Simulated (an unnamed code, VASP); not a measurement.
**Al2Cu: VASP beside the unnamed code**

```
Al Cu
1.0
    -2.02461    2.02461    2.86316
     2.02461   -2.02461    2.86316
     2.02461    2.02461   -2.86316
Al Cu
2 1
Direct
  0.74057 0.22171 0.46228
  0.24057 0.72171 0.46228
  0.50801 0.52402 0.03203
```

Change from the starting cell: mode 4 frozen in at -0.108 Å and mode 5 at -0.054 Å (largest displacements).

Alike in both runs: task single point; functional PBEsol; k mesh 14 × 14 × 14; occupations gaussian, width 0.15 eV; no spin polarisation.

```csv
,VASP,unnamed code
version,VASP 6.6.1,unnamed code
potentials or method,"VASP PAW PBE potentials, release 64 (Al, Cu)","scalar-relativistic, plane waves, PAW"
plane-wave cutoff (eV),520,520
valence electrons in the cell,17,25
```

VASP gave:

```
gap on the k mesh at the Fermi level (eV)                     : none
pressure (GPa)                                                : 2.1
traceless stress, the component that is largest in VASP (GPa) : -1.90
rms of the force components (eV/Å)                            : 0.727
```

**Question.** Which values does the unnamed code return?

**Answer.** gap on the k mesh at the Fermi level (eV): none; pressure (GPa): 1.9; traceless stress, the component that is largest in VASP (GPa): -1.90; rms of the force components (eV/Å): 0.726.

VASP's potentials were made for PBE, not for PBEsol, and the unnamed code warns of the same on its side. Atom by atom the forces differ by 0.001 eV/Å (rms over components). A gap of «none» marks a metal or a gap that the smearing closes. With one functional, cell and mesh, what is left measures potentials, basis and numerics. VASP's potentials hold 17 valence electrons a cell and the unnamed code's 25, so a difference there can come from the potentials and not from the codes.

Time and hardware:

|  | VASP | unnamed code |
| --- | --- | --- |
| wall time | not given | 81 s |
| run on | 1 core | 2 threads |
| processor | Intel Xeon 6975P-C (Granite Rapids) | Arm Neoverse N1 |
| launch command | `mpirun -np 1 vasp_std > vasp.out` | `dft run input.yaml --threads 2 --pin off --max-ram 4096MiB --backend cpu --events-out ev --progress --plain --runs-dir out` |

Each time is that of a single run on a shared host, so it is rough. A time includes anything else that the run computed. The unnamed code was a development build.
